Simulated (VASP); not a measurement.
The system is BP.

```
B P
1.0
     0.00000    2.49644    2.49644
     2.49644    0.00000    2.49644
     2.49644    2.49644    0.00000
B P
1 1
Direct
  0.00000 0.00000 0.00000
  0.75000 0.75000 0.75000
```

This cell differs from its parent crystal: Ga replaced by B, lengths x 0.900, strained.

Base run:

```yaml
Program: VASP 6.6.1
Functional: PBEsol
Potentials_or_basis: VASP PAW PBE potentials, release 64 (B, P)
Cutoff: 500 eV
k_mesh: 6 × 6 × 6
Occupations: gaussian, width 0.1 eV
Spin: no spin polarisation
```

Its results: band gap on the k mesh 1.53 eV (least direct gap 3.04 eV); pressure -28.1 GPa.

Q: The run is repeated on the same cell with these changes: k mesh from 6 × 6 × 6 to 10 × 10 × 10; occupations from gaussian, width 0.1 eV to gaussian, width 0.02 eV. What comes out?

A: Band gap on the k mesh 1.45 eV (least direct gap 3.05 eV); pressure -28.1 GPa.

Caveats: the cell stands under tension; the PAW data sets were made with another functional, which shifts forces and pressure a little.

A k mesh can miss the band edges.

Of two timed runs behind this (PBEsol single point; inputs of 2 atoms), the shorter took 4.7 s of wall time and the longer 11 s, on one MPI rank of Intel Xeon Platinum 8488C (Sapphire Rapids). Launch command: `mpirun -np 1 vasp_std > vasp.out`. The hosts were shared with other jobs, which can slow a run.
